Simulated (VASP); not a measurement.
Set up this calculation in VASP 6.6.1, as the native input.

| Quantity | Value |
| --- | --- |
| Task | single point |
| Functional | r2SCAN50 |
| Potentials or basis | VASP PAW PBE potentials, release 64 (Hf_pv, C) |
| Cutoff | 580 eV |
| k mesh | 6 × 3 × 5 |
| Occupations | fermi-dirac, width 0.05 eV |
| Spin | no spin polarisation |
| Dipole correction | no |
| Grid for exact exchange (PRECFOCK) | Normal |
| Further INCAR settings | ALGO = Normal; EDIFF = 1e-06; NBANDS = 14 |
| Share of exact exchange | 0.5 |

Crystal: HfC.

```
CELL_PARAMETERS angstrom
2.43943 0.00000 0.00000
0.00000 4.69500 0.00000
0.00000 0.00000 2.56227
ATOMIC_POSITIONS crystal
Hf 0.00000 0.00000 0.00000
C 0.00000 0.50000 0.75000
```

The input as run:

POSCAR

```
HfC
1.0
    2.4394258800      0.0000000000      0.0000000000
    0.0000000000      4.6949966100      0.0000000000
    0.0000000000      0.0000000000      2.5622747300
Hf C
1 1
Direct
    0.0000000000      0.0000000000      0.0000000000
    0.0000000000      0.5000000000      0.7500000000
```

INCAR.step1

```
PREC = Accurate
ENCUT = 580
EDIFF = 1E-5
ISMEAR = -1
SIGMA = 0.05
LREAL = F
LASPH = T
NELM = 120
ALGO = Normal
ISIF = 2
LWAVE = T
LCHARG = F
NBANDS = 14
GGA = PE
GGA_COMPAT = F
```

INCAR.step2

```
PREC = Accurate
ENCUT = 580
EDIFF = 1E-6
ISMEAR = -1
SIGMA = 0.05
LREAL = F
LASPH = T
NELM = 120
ALGO = Normal
ISIF = 2
LWAVE = F
LCHARG = F
METAGGA = R2SCAN
LHFCALC = T
AEXX = 0.5
LMIXTAU = T
PRECFOCK = Normal
NBANDS = 14
ISTART = 1
GGA_COMPAT = F
```

KPOINTS

```
Automatic mesh
0
Gamma
  6 3 5
```

Potentials or basis: VASP PAW PBE potentials, release 64 (Hf_pv, C).

Launch:

```console
$ cat potpaw_PBE.64/Hf_pv/POTCAR potpaw_PBE.64/C/POTCAR > POTCAR
$ cp INCAR.step1 INCAR
$ mpirun -np 1 vasp_std > vasp.out
$ cp INCAR.step2 INCAR
$ mpirun -np 1 vasp_std > vasp.out
```

It gave:

| Item | Value |
| --- | --- |
| Pressure | 2.5 GPa |
| Largest force | 0.070 eV/Å |
| Band gap on the k mesh | zero (bands 7 and 8 overlap by 2.92 eV) |

Caveat: the k points lie up to 0.49 Å⁻¹ apart, too coarse for converged energies and pressures of a metal; the PAW data sets were made with another functional, which shifts forces and pressure a little; spin-orbit coupling is left out, which moves the levels of the heavy elements.

Wall time 9.4 min on 1 thread of Oxide Virtual Turin-like Processor (shared host), peak memory 0.13 GiB.
